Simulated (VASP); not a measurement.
A run of VASP 6.6.1 is set up as follows.

INCAR

```
SYSTEM = HfB
ALGO = Normal
EDIFF = 1E-6
ENCUT = 520
GGA = PS
ISIF = 2
ISMEAR = 0
LASPH = .True.
LCHARG = .False.
LREAL = .False.
LWAVE = .False.
NBANDS = 21
NELM = 100
PREC = Accurate
SIGMA = 0.1
```

The input KPOINTS:

```
k-points
0
Gamma
  16 16 12
  0 0 0
```

Contents of POSCAR:

```
HfB
1.0
    2.3939476943      2.3939476943      0.0000000000
   -2.3939476943      2.3939476943      0.0000000000
    0.1015665989      0.1015665989      4.7878953885
Hf B
2 2
Direct
    0.5000000000      0.5000000000      0.0000000000
    0.0000000000      0.0000000000      0.5000000000
    0.0000000000      0.0000000000      0.0000000000
    0.5000000000      0.5000000000      0.5000000000
```

Potentials or basis: VASP PAW PBE potentials, release 64 (Hf_pv, B).

Run with:

```sh
$ cat potpaw_PBE.64/Hf_pv/POTCAR potpaw_PBE.64/B/POTCAR > POTCAR
$ mpirun -np 1 vasp_std > vasp.out
```

Predict the pressure.

0.3 GPa.

Estimate the band gap on the k mesh.

zero (bands 13 and 14 overlap by 3.31 eV).

Stress tensor (GPa, compression positive):
```
 0.34 -0.07 -1.26
-0.07  0.34 -1.26
-1.26 -1.26  0.29
```

Caveat: the cell differs from its parent crystal (shear of c along a, cell held: +3.0 %); the PAW data sets were made with another functional, which shifts forces and pressure a little; spin-orbit coupling is left out, which moves the levels of the heavy elements.

The PBEsol single point behind this (4 atoms in its input) needed 6.4 min of wall time on one MPI rank of Intel Xeon 6975P-C (Granite Rapids). The host was shared with other jobs, which can slow a run.
